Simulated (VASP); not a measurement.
Input of a VASP 6.6.1 run:

Contents of INCAR:

```
SYSTEM = Si30As
ALGO     = Normal         ! electronic algorithm
EDIFF    = 1E-6           ! SCF threshold, eV
ENCUT    = 400            ! plane-wave cutoff, eV
GGA      = PE             ! functional
GGA_COMPAT= .FALSE.      
ISIF     = 2              ! what is computed and relaxed
ISMEAR   = -1             ! smearing method
ISPIN    = 2              ! spin polarisation
LASPH    = .TRUE.         ! aspherical terms in the spheres
LCHARG   = .TRUE.         ! write CHGCAR
LELF     = .TRUE.         ! ELF
LORBIT   = 11             ! projections on sites
LREAL    = Auto         
LVHAR    = .TRUE.       
LWAVE    = .FALSE.        ! write WAVECAR
MAGMOM   = 0.01 0.01 0 0.01 0.01 0 0 0.01 0.01 0 0.01 0 0.02 0.01 0.01 0 0.14 0.01 0.01 0 0 0 0.01 0.03 0.01 0.01 0.01 0.01 0.01 0.02 0.04 ! initial moments
NBANDS   = 88             ! bands
NELM     = 200            ! most SCF steps
NUPDOWN  = 1.0            ! fixed moment
PREC     = Accurate       ! precision mode
SIGMA    = 0.01           ! smearing width, eV
```

Contents of KPOINTS:

```
k-points
0
G
  1 1 1
  0 0 0
```

Contents of POSCAR:

```
Si30As
1.0
   -5.4697269700      5.4697269700      5.4697269700
    5.4697269700     -5.4697269700      5.4697269700
    5.4697269700      5.4697269700     -5.4697269700
Si As
30 1
Direct
   -0.0024478370      0.0078210485      0.2488253998
   -0.0052072069      0.2477717823      0.0066884508
   -0.0042902507      0.5015112299      0.7415046532
   -0.0033870978      0.7401480955      0.5009817702
    0.2557570986      0.0016672679     -0.0004431665
    0.2461014064      0.2578906603      0.7525218393
    0.2465318667      0.7541524509      0.2564910475
    0.4923018123     -0.0009204299      0.7429546342
    0.4883748338      0.1682671740      0.5029425628
    0.4900277500      0.5031791377      0.1747684126
    0.4901287605      0.7423173080     -0.0023464608
    0.7612051795      0.0013018017      0.5006014039
    0.7492853889      0.2578084807      0.2573454777
    0.7587370490      0.5030378143      0.0002517493
    0.7983667236      0.8137829410      0.8122223512
    0.0094728677     -0.0032255723      0.4989066209
    0.0049280339      0.2628037026      0.2652619606
    0.0067205365      0.5002053146     -0.0040384100
   -0.0020280720      0.7529275268      0.7542433146
    0.2331056023     -0.0064163166      0.2363332772
    0.2376067411      0.2421326526     -0.0031607611
    0.2435348249      0.4995536368      0.7364769799
    0.2495411576      0.7418633548      0.5014875541
    0.5066895505      0.0015765869      0.0001301710
    0.4967587989      0.2585881357      0.7671923156
    0.4970808442      0.7637942484      0.2614767625
    0.7396505387      0.0064780199      0.7422705964
    0.7511692124      0.2472237659      0.5014025408
    0.7472449763      0.4998545659      0.2454219392
    0.7443256350      0.7480926420      0.0083001401
    0.3032740956      0.5043086273      0.5004024908
```

Potentials or basis: VASP PAW PBE potentials, release 64 (Si, As).

The run is started by

```bash
$ cat potpaw_PBE.64/Si/POTCAR potpaw_PBE.64/As/POTCAR > POTCAR
$ mpirun -np 1 vasp_gam > vasp.out
```

(1) Predict the pressure.

(2) Predict the largest force.

Results:

(1) -0.1 GPa.

(2) 0.132 eV/Å.

Caveat: the k points lie up to 0.81 Å⁻¹ apart, too coarse for converged energies, forces and pressures; the total moment is fixed, so each spin has its own Fermi level and the state may be an excited one.

The PBE single point behind this (31 atoms in its input) took 5.5 min of wall time on one MPI rank of Intel Xeon (Emerald Rapids). The host was shared with other jobs, which can slow a run.
